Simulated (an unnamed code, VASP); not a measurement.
## IrO2 in VASP and in the unnamed code

```xyz
6
Lattice="4.4990 0.0000 0.0000 0.0000 4.4990 0.0000 0.0000 0.0000 3.0831" Properties=species:S:1:pos:R:3 pbc="T T T"
Ir    0.0000    0.0000    0.0000
Ir    2.2495    2.2495    1.5415
O     1.3770    1.3770    0.0000
O     0.8725    3.6265    1.5415
O     3.1220    3.1220    0.0000
O     3.6265    0.8725    1.5415
```

Change from the starting cell: z stretched by -2 %, ions relaxed.

Alike in both runs: functional PBE; k mesh 10 × 10 × 15; occupations fermi-dirac, width 0.05 eV; collinear spin.

The unnamed code relaxed the structure, and its values are those at the end. VASP's run is a single point on that final structure, the one shown.

```csv
,VASP,unnamed code
version,VASP 6.6.1,unnamed code
potentials or method,"VASP PAW PBE potentials, release 64 (Ir, O)","plane-wave PAW, scalar-relativistic"
plane-wave cutoff (eV),600,420
valence electrons in the cell,42,58
```

|  | VASP | unnamed code | unnamed code less VASP |
| --- | --- | --- | --- |
| pressure (GPa) | 17.7 | 15.0 | -2.76 |
| rms of the force components (eV/Å) | 0.008 | 0.000 | -0.0073 |
| net moment per atom (μB) | 0.00 | 0.00 | 0.000 |

With one functional, cell and mesh, what is left measures potentials, basis and numerics. VASP's potentials hold 42 valence electrons a cell and the unnamed code's 58, so a difference there can come from the potentials and not from the codes. The unnamed code's warnings: seeded moment not kept, stress scf threshold loose.

Spin-orbit coupling is off throughout.

Run times:

|  | VASP | unnamed code |
| --- | --- | --- |
| wall time | not given | 58 s |
| run on | 4 cores (one MPI rank each) | 1 thread |
| processor | Intel Xeon Platinum 8559C (Emerald Rapids) | Intel Xeon 6975P-C (Granite Rapids) |
| launch command | `mpirun -np 4 vasp_std > vasp.out` | `dft run input.yaml --threads 1 --pin off --max-ram 3072MiB --backend cpu --events-out ev --progress --plain --runs-dir out` |

Each time is that of a single run on a shared host, so it is rough. The unnamed code's time covers its whole relaxation, of 4 steps. The unnamed code was a development build.
